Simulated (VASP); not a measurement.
# ScAlN2 (P3m1) in VASP: G0W0 quasiparticle levels with PBE

Aim: the G0W0 quasiparticle levels of ScAlN2 with PBE.

Everything below comes from runs of VASP 6.6.1. Logs are shortened: lines on timing, memory, paths and dates and some standing lists are left out, and cuts for length are marked.

## (1) The cell of the first run

It takes space group P3m1 (No. 156, trigonal). Conventional cell: a = 3.322 Å, b = 3.322 Å, c = 5.167 Å, α = 90.00°, β = 90.00°, γ = 120.00°. Al (site symmetry 3m) has 4 N at 1.88 to 1.98 Å within 2.5 Å. Within 2.7 Å of Sc (site symmetry 3m) lie 4 N at 2.02 to 2.16 Å. N (site symmetry 3m) has 1 Al at 1.88 Å and 3 Sc at 2.02 Å within 2.5 Å. Within 2.6 Å of N (site symmetry 3m) lie 3 Al at 1.98 Å and 1 Sc at 2.16 Å.

## (2) G0W0 quasiparticle levels, PBE

POSCAR reads:

```
ScAlN2
1.0
    3.3222976074      0.0000000000      0.0000000000
   -1.6611488037      2.8771941269      0.0000000000
    0.0000000000      0.0000000000      5.1666431235
Al Sc N
1 1 2
Direct
    0.3333333333      0.6666666667     -0.0010057897
    0.6666666667      0.3333333333      0.4856997081
    0.3333333333      0.6666666667      0.3620601101
    0.6666666667      0.3333333333      0.9032459716
```

INCAR.step1 reads:

```
SYSTEM = ScAlN2
ALGO     = Normal         ! electronic algorithm
EDIFF    = 1E-8           ! SCF threshold, eV
ENCUT    = 500            ! plane-wave cutoff, eV
GGA      = PE             ! functional
ISMEAR   = 0              ! smearing method
LASPH    = .True.         ! aspherical terms in the spheres
LCHARG   = .False.        ! write CHGCAR
LREAL    = .False.        ! projectors in reciprocal space
LWAVE    = .True.         ! write WAVECAR
NELM     = 60             ! most SCF steps
PREC     = Accurate       ! precision mode
SIGMA    = 0.01           ! smearing width, eV
```

INCAR.step2 reads:

```
SYSTEM = ScAlN2
ALGO     = Exact          ! electronic algorithm
EDIFF    = 1E-8           ! SCF threshold, eV
ENCUT    = 500            ! plane-wave cutoff, eV
GGA      = PE             ! functional
ISMEAR   = 0              ! smearing method
ISTART   = 1            
LASPH    = .True.         ! aspherical terms in the spheres
LCHARG   = .False.        ! write CHGCAR
LOPTICS  = .True.         ! frequency-dependent dielectric function
LREAL    = .False.        ! projectors in reciprocal space
LWAVE    = .True.         ! write WAVECAR
NBANDS   = 77             ! bands
NELM     = 1              ! most SCF steps
PREC     = Accurate       ! precision mode
SIGMA    = 0.01           ! smearing width, eV
```

INCAR.step3 reads:

```
SYSTEM = ScAlN2
ALGO     = EVGW0          ! electronic algorithm
EDIFF    = 1E-8           ! SCF threshold, eV
ENCUT    = 500            ! plane-wave cutoff, eV
ENCUTGW  = 150.0          ! cutoff of the response function
GGA      = PE             ! functional
ISMEAR   = 0              ! smearing method
ISTART   = 1            
LASPH    = .True.         ! aspherical terms in the spheres
LCHARG   = .False.        ! write CHGCAR
LREAL    = .False.        ! projectors in reciprocal space
LWAVE    = .False.        ! write WAVECAR
NBANDS   = 77             ! bands
NBANDSGW = 20           
NELMGW   = 1            
NOMEGA   = 96             ! frequency points
OMEGAMAX = 30           
PREC     = Accurate       ! precision mode
PRECFOCK = Fast         
SIGMA    = 0.01           ! smearing width, eV
```

KPOINTS reads:

```
k-points
0
Gamma
  6 6 2
  0 0 0
```

Potentials or basis: VASP PAW PBE potentials, release 64 (Al_GW, Sc_sv_GW, N_GW).

On the command line:

```
cat potpaw_PBE.64/Al_GW/POTCAR potpaw_PBE.64/Sc_sv_GW/POTCAR potpaw_PBE.64/N_GW/POTCAR > POTCAR
cp INCAR.step1 INCAR
mpirun -np 1 vasp_std > vasp.out
cp INCAR.step2 INCAR
mpirun -np 1 vasp_std > vasp.out
cp INCAR.step3 INCAR
mpirun -np 1 vasp_std > vasp.out
```

OUTCAR:

```text
SYSTEM = ScAlN2
   EDIFF = 1E-8
   ENCUT = 500
   ENCUTGW = 150.0
   GGA = PE
   ISMEAR = 0
   ISTART = 1
   LASPH = .True.
   LREAL = .False.
   NELMGW = 1
   PREC = Accurate
   PRECFOCK = Fast

 ion  position               nearest neighbor table
   1  0.333  0.667  0.999-   3 1.88   4 1.98   4 1.98   4 1.98
   2  0.667  0.333  0.486-   3 2.02   3 2.02   3 2.02   4 2.16
   3  0.333  0.667  0.362-   1 1.88   2 2.02   2 2.02   2 2.02
   4  0.667  0.333  0.903-   1 1.98   1 1.98   1 1.98   2 2.16

  LATTYP: Found a hexagonal cell.
 ALAT       =     3.3222976074
 C/A-ratio  =     1.5551415719

  Lattice vectors:

 A1 = (   3.3222976074,   0.0000000000,   0.0000000000)
 A2 = (  -1.6611488037,   2.8771941269,   0.0000000000)
 A3 = (   0.0000000000,   0.0000000000,   5.1666431235)

Analysis of symmetry for initial positions (statically):
=====================================================================
 Subroutine PRICEL returns:
 Original cell was already a primitive cell.

 Routine SETGRP: Setting up the symmetry group for a
 hexagonal supercell.

 Subroutine GETGRP returns: Found  6 space group operations
 (whereof  6 operations were pure point group operations)
 out of a pool of 24 trial point group operations.

The static configuration has the point symmetry C_3v.

Analysis of symmetry for dynamics (positions and initial velocities):
=====================================================================
 Subroutine PRICEL returns:
 Original cell was already a primitive cell.

 Routine SETGRP: Setting up the symmetry group for a
 hexagonal supercell.

 Subroutine GETGRP returns: Found  6 space group operations
 (whereof  6 operations were pure point group operations)
 out of a pool of 24 trial point group operations.

The dynamic configuration has the point symmetry C_3v.

 Subroutine INISYM returns: Found  6 space group operations
 (whereof  6 operations are pure point group operations),
 and found     1 'primitive' translations

----------------------------------------------------------------------------------------

                                     Primitive cell

  volume of cell :      49.3874

  direct lattice vectors                    reciprocal lattice vectors
     3.322297607  0.000000000  0.000000000     0.300996515  0.173780419  0.000000000
    -1.661148804  2.877194127  0.000000000     0.000000000  0.347560837  0.000000000
[... 52 lines left out ...]
  0.333333  0.333333  0.000000      2.000000
  0.000000  0.000000  0.500000      1.000000
  0.166667  0.000000  0.500000      6.000000
  0.333333  0.000000  0.500000      6.000000
  0.500000  0.000000  0.500000      3.000000
  0.166667  0.166667  0.500000      6.000000
  0.333333  0.166667  0.500000     12.000000
  0.333333  0.333333  0.500000      2.000000
   k-points           NKPTS =     14   k-points in BZ     NKDIM =     72   number of bands    NBANDS=     77
   number of dos      NEDOS =    301   number of ions     NIONS =      4
   total plane-waves  NPLWV =  23040
   dimension x,y,z NGX =    24 NGY =   24 NGZ =   40
   dimension x,y,z NGXF=    48 NGYF=   48 NGZF=   80
   ions per type =               1   1   2
   NGX,Y,Z   is equivalent  to a cutoff of  12.01, 12.01, 12.87 a.u.
   NGXF,Y,Z  is equivalent  to a cutoff of  24.02, 24.02, 25.74 a.u.
 SYSTEM =  ScAlN2
   PREC   = accura    normal or accurate (medium, high low for compatibility)
   ISTART =      1    job   : 0-new  1-cont  2-samecut
   ICHARG =      0    charge: 1-file 2-atom 10-const
   ISPIN  =      1    spin polarized calculation?
   LNONCOLLINEAR =      F non collinear calculations
   LSORBIT =      F    spin-orbit coupling
   LASPH  =      T    aspherical Exc in radial PAW
   ENCUT  =  500.0 eV  36.75 Ry    6.06 a.u.   6.06  6.06  9.42*2*pi/ulx,y,z
   NELM   =     60;   NELMIN=  2; NELMDL=  0     # of ELM steps
   EDIFF  = 0.1E-07   stopping-criterion for ELM
   LREAL  =      F    real-space projection
   EDIFFG = 0.1E-06   stopping-criterion for IOM
   NSW    =      0    number of steps for IOM
   IBRION =     -1    ionic relax: 0-MD 1-quasi-New 2-CG
   NFREE  =      0    steps in history (QN), initial steepest desc. (CG)
   ISIF   =      0    stress and relaxation
   ISYM   =      3    0-nonsym 1-usesym 2-fastsym
   POTIM  = 0.5000    time-step for ionic-motion
   TEBEG  =    0.0;   TEEND  =   0.0 temperature during run
   PSTRESS=    0.0 pullay stress
   NELECT =      24.0000    total number of electrons
   NUPDOWN=      -1.0000    fix difference up-down
   EMIN   =  10.00;   EMAX   =-10.00  energy-range for DOS
   EFERMI =   0.00;   METHOD = LEGACY
   ISMEAR =     0;   SIGMA  =   0.01  broadening in eV -4-tet -1-fermi 0-gaus
   EFERMI_NEDOS =   21; number of points for ismear=-14 and -15
   IALGO  =     38    algorithm
   IMIX   =      4    mixing-type and parameters
     AMIX     =   0.40;   BMIX     =  1.00
     AMIX_MAG =   1.60;   BMIX_MAG =  1.00
  volume/ion in A,a.u.               =      12.35        83.32
  Fermi-wavevector in a.u.,A,eV,Ry     =   1.287083  2.432234 22.539172  1.656582
  Thomas-Fermi vector in A             =   2.419119
   LORBIT       =      0    0 simple, 1 ext, 2 COOP (PROOUT), +10 PAW based schemes
   GGA     = PE    functional components
   LHFCALC =     T    Hartree Fock is set to
   PRECFOCK=fast      Normal, Fast or Accurate (Low or Medium for compatibility)
   ENCUT4O =  -1.0   cutoff for four orbital integrals eV
   NKREDX  =     1    reduce k-point grid by
   NKREDY  =     1    reduce k-point grid by
   NKREDZ  =     1    reduce k-point grid by
   AEXX    =    1.0000 exact exchange contribution
   HFSCREEN=    0.0000 screening length (either q_TF or 0.3 A-1)
   HFSCREENC=   0.0000 screening length for correlation (either q_TF or 0.3 A-1)
   ENCUTFOCK=  -1.0 apply spherical cutoff to Coloumb kernel
   IVDW    =     0    specifies the selected vdW correction
   LEPSILON=     F    determine dielectric tensor
   LRPA    =     F    only Hartree local field effects (RPA)
   LRPAFORCE           =     F    calculate RPA forces
   ENCUTGW             = 150.0    cutoff for response function in eV
   ENCUTGWSOFT         = 120.0    soft cutoff for Coulomb kernel in GW response function in eV
   ENCUTLF             =  -1.0    cutoff for local field effects
   NELMGW              =     1    number of iterations in solving QP/BSE equation
   NELMHF              =     1    number of iterations in the inner HF iteration
   NKREDLFX            =     1    NKREDLFY  =   1   NKREDLFZ  =   1
 non-spin polarized calculation
 Gauss-broadening in eV      SIGMA  =   0.01
  energy-cutoff  :      500.00
  volume of cell :       49.39
 maximum number of plane-waves:      1272
  NGX = 14; NGY = 14; NGZ = 24
   NGX = 13   NGY = 13   NGZ = 19
 maximum number of plane-waves:       221
 NGX is ok and might be reduce to    14

 QP shifts <psi_nk| G(iteration)W_0 |psi_nk>: iteration 1
 for sc-GW calculations column KS-energies equals QP-energies in previous step
 and V_xc(KS)=  KS-energies - (<T + V_ion + V_H > + <T+V_H+V_ion>^1  + <V_x>^1)

 k-point   1 :       0.0000    0.0000    0.0000
  band No.  KS-energies  QP-energies   sigma(KS)   V_xc(KS)     V^pw_x(r,r')   Z            occupation Imag(sigma)

      1     -41.9445     -42.7705     -24.3266     -22.9339     -38.2074       0.5931       2.0000       1.1429
      2     -20.7176     -21.6945     -23.3850     -21.9021     -31.1591       0.6588       2.0000       0.5190
      3     -20.5128     -21.5241     -23.6986     -22.2060     -31.3916       0.6775       2.0000       0.5146
      4     -20.5128     -21.5241     -23.6986     -22.2060     -31.3916       0.6775       2.0000       0.5146
      5      -8.8141      -9.6277     -16.4484     -15.2092     -24.7862       0.6566       2.0000       1.1102
      6      -6.9836      -7.8345     -18.2363     -17.0261     -26.1508       0.7031       2.0000       1.0254
[... 311 lines left out ...]
      6      -6.7784      -7.6347     -18.5740     -17.3990     -26.3374       0.7287       2.0000       1.0687
[... 12 lines left out ...]
     19      13.5047      14.6751     -11.6678     -13.2621      -6.2582       0.7341       0.0000      -0.2161
     20      15.7174      17.0746     -12.3174     -14.1455      -7.0626       0.7424       0.0000      -0.2367
```

OUTCAR.step2:

```text
SYSTEM = ScAlN2
   EDIFF = 1E-8
   ENCUT = 500
   GGA = PE
   ISMEAR = 0
[... 930 lines left out ...]
     0.00000     6.22586     6.22586     6.60173     0.00000    -0.00000    -0.00000
     1.29607     6.49790     6.49790     6.89546     0.00000     0.00000    -0.00000
     2.59214     7.82862     7.82862     8.16551     0.00000     0.00000    -0.00000
     3.88821     9.14672     9.14672    13.21446    -0.00000     0.00000    -0.00000
     5.18428    11.11304    11.11304    10.72348     0.00000    -0.00000    -0.00000
     6.48035     1.60523     1.60523    -1.28094    -0.00000    -0.00000    -0.00000
[... 92 lines left out ...]
   127.01482     0.96459     0.96459     0.96391     0.00000     0.00000     0.00000
   128.31089     0.96535     0.96535     0.96469     0.00000     0.00000     0.00000
```

Wall time 6.6 min (1 thread of AMD EPYC 9R45 (Zen 5), shared host); peak memory 0.66 GiB.

Results:

```yaml
Quasiparticle_gap: 4.01 eV
Least_direct_quasiparticle_gap: 4.43 eV
Band_gap_of_the_starting_levels_on_the_mesh: 3.20 eV
Least_direct_gap_of_the_starting_levels_on_the_mesh: 3.20 eV
```

Caveat: the k points lie up to 0.61 Å⁻¹ apart; bands, screening cutoff and mesh are small and nothing is extrapolated, so the quasiparticle values aren't converged.
